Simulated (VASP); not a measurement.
Write the native input for VASP 6.6.1 that does the following.

- Task: single point
- Functional: PBE
- Potentials or basis: VASP PAW PBE potentials, release 64 (Be, N)
- Cutoff: 520 eV
- k mesh: 6 × 4 × 1
- Occupations: gaussian, width 0.1 eV
- Spin: no spin polarisation
- Dipole correction: yes
- Further INCAR settings: LREAL = Auto; ALGO = Normal; EDIFF = 1e-06; NBANDS = 44

The structure of Be24N lies in POSCAR:

```
Be24N
1.0
    4.5254381414      0.0000000000      0.0000000000
    0.0000000000      7.1336190818      0.0000000000
    0.0000000000      0.0000000000     19.8685529820
Be N
24 1
Direct
    0.0000000000      0.3750000000      0.2013231665
    0.0000000000      0.8750000000      0.2013231665
    0.5000000000      0.3750000000      0.2013231665
    0.5000000000      0.8750000000      0.2013231665
    0.2500000000      0.1250000000      0.2341987732
    0.2500000000      0.6250000000      0.2341987732
    0.7500000000      0.1250000000      0.2341987732
    0.7500000000      0.6250000000      0.2341987732
    0.2500000000      0.3750000000      0.2999499864
    0.2500000000      0.8750000000      0.2999499864
    0.7500000000      0.3750000000      0.2999499864
    0.7500000000      0.8750000000      0.2999499864
    0.0000000000      0.1250000000      0.3268353587
    0.0000000000      0.6250000000      0.3268353587
    0.5000000000      0.1250000000      0.3268353587
    0.5000000000      0.6250000000      0.3268353587
    0.0000000000      0.3750000000      0.3993099160
    0.0000000000      0.8750000000      0.3993099160
    0.5000000000      0.3750000000      0.3993099160
    0.5000000000      0.8750000000      0.3993099160
    0.2500000000      0.1250000000      0.4211958963
    0.2500000000      0.6250000000      0.4211958963
    0.7500000000      0.1250000000      0.4211958963
    0.7500000000      0.6250000000      0.4211958963
    0.2500000000      0.1250000000      0.4957925242
```

One way to write it, as run:

INCAR

```
  PREC = Accurate
  ENCUT = 520
  EDIFF = 1E-6
  ISMEAR = 0
  SIGMA = 0.1
  LREAL = Auto
  LASPH = True
  NELM = 60
  ALGO = Normal
  ISIF = 2
  LWAVE = False
  LCHARG = True
  LDIPOL = True
  IDIPOL = 3
  DIPOL = 0.5 0.5 0.321
  GGA = PE
  LELF = True
  LVHAR = True
  LVACPOTAV = True
  NBANDS = 44
```

KPOINTS

```
Automatic mesh
0
Gamma
  6 4 1
```

Potentials or basis: VASP PAW PBE potentials, release 64 (Be, N).

Command:

```console
$ cat potpaw_PBE.64/Be/POTCAR potpaw_PBE.64/N/POTCAR > POTCAR
$ mpirun -np 1 vasp_std > vasp.out
```

Results of the run:

```yaml
Largest_force: 1.066 eV/Å
Band_gap_on_the_k_mesh: zero (an odd number of electrons rules out a gap without spin polarisation)
```

Run time: 17 min on 1 thread of Intel(R) Xeon(R) Platinum 8488C (Sapphire Rapids), on a shared host, peak memory 0.68 GiB.
